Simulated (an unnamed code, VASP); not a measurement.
**One calculation of Si4P, two programs**

File INCAR:

```
SYSTEM = Si4P
ALGO     = Normal         ! electronic algorithm
EDIFF    = 1E-6           ! SCF threshold, eV
EDIFFG   = -0.04          ! ionic threshold
ENCUT    = 600            ! plane-wave cutoff, eV
GGA      = PE             ! functional
IBRION   = 2              ! ionic algorithm
ISIF     = 3              ! what is computed and relaxed
ISMEAR   = 0              ! smearing method
LASPH    = .TRUE.         ! aspherical terms in the spheres
LCHARG   = .FALSE.        ! write CHGCAR
LREAL    = .FALSE.        ! projectors in reciprocal space
LWAVE    = .FALSE.        ! write WAVECAR
NELM     = 80             ! most SCF steps
NSW      = 90             ! ionic steps
PREC     = Accurate       ! precision mode
SIGMA    = 0.1            ! smearing width, eV
```

KPOINTS

```
k-points
0
G
  4 4 4
  0 0 0
```

File POSCAR:

```
Si4P
1.0
    4.3798849900      0.0000000000      0.0000000000
    0.0000000000      4.3798849900      0.0000000000
    0.0000000000      0.0000000000      4.3798849900
Si P
4 1
Direct
    0.5000000000      0.0000000000      0.0000000000
    0.0000000000      0.5000000000      0.0000000000
    0.0000000000      0.0000000000      0.5000000000
    0.0000000000      0.0000000000      0.0000000000
    0.5000000000      0.5000000000      0.5000000000
```

Input for the unnamed code:

```yaml
crystal:
  lattice:
    - [4.37988499, 0.0, 0.0]
    - [0.0, 4.37988499, 0.0]
    - [0.0, 0.0, 4.37988499]
  atoms:
    - { symbol: Si, position: [0.5, 0.0, 0.0] }
    - { symbol: Si, position: [0.0, 0.5, 0.0] }
    - { symbol: Si, position: [0.0, 0.0, 0.5] }
    - { symbol: Si, position: [0.0, 0.0, 0.0] }
    - { symbol: P, position: [0.5, 0.5, 0.5] }
basis:
  ecutwfc: 420
kpoints:
  mp_grid: { grid: [4, 4, 4] }
hamiltonian:
  xc: pbe
scf:
  occupations: { method: gaussian, width: 0.1 }
  lower_state_search: "off"
output:
  forces: true
  stress: true
  eigenvalues: true
relax:
  adjacent_minimum: "off"
  f_tol: 0.04
  max_steps: 70
  cell: { stress_tol: 0.4 }
```

Alike in both runs: task relaxation of cell and atoms; functional PBE; k mesh 4 × 4 × 4; occupations gaussian, width 0.1 eV; no spin polarisation.

```csv
,VASP,unnamed code
version,VASP 6.6.1,unnamed code
potentials or method,"VASP PAW PBE potentials, release 64 (Si, P), cutoff 600 eV","scalar-relativistic, plane waves, PAW"
valence electrons in the cell,21,21
```

```csv
,VASP,unnamed code,unnamed code less VASP
"gap on the k mesh at the Fermi level, each at its own relaxed structure (eV)",none,none,-
relaxed volume (Å³/atom),19.50,19.47,-0.027
relaxed cell length with the largest relative difference (Å),4.602,4.600,-0.0021
```

A gap of «none» marks a metal or a gap that the smearing closes.

Noted on VASP's run: the volume moved by over 15 %.

How long it took:

|  | unnamed code | VASP |
| --- | --- | --- |
| wall time | 2.8 s | not given |
| run on | 1 thread | 1 core |
| processor | Intel Xeon 6975P-C (Granite Rapids) | Intel Xeon Platinum 8488C (Sapphire Rapids) |
| launch command | `dft run input.yaml --threads 1 --pin off --max-ram 2560MiB --backend cpu --events-out ev --progress --plain --runs-dir out` | `mpirun -np 1 vasp_std > vasp.out` |

Each time is that of a single run on a host shared with other jobs, which can slow it. The unnamed code's time covers its whole relaxation, of 5 steps. The unnamed code was a development build.
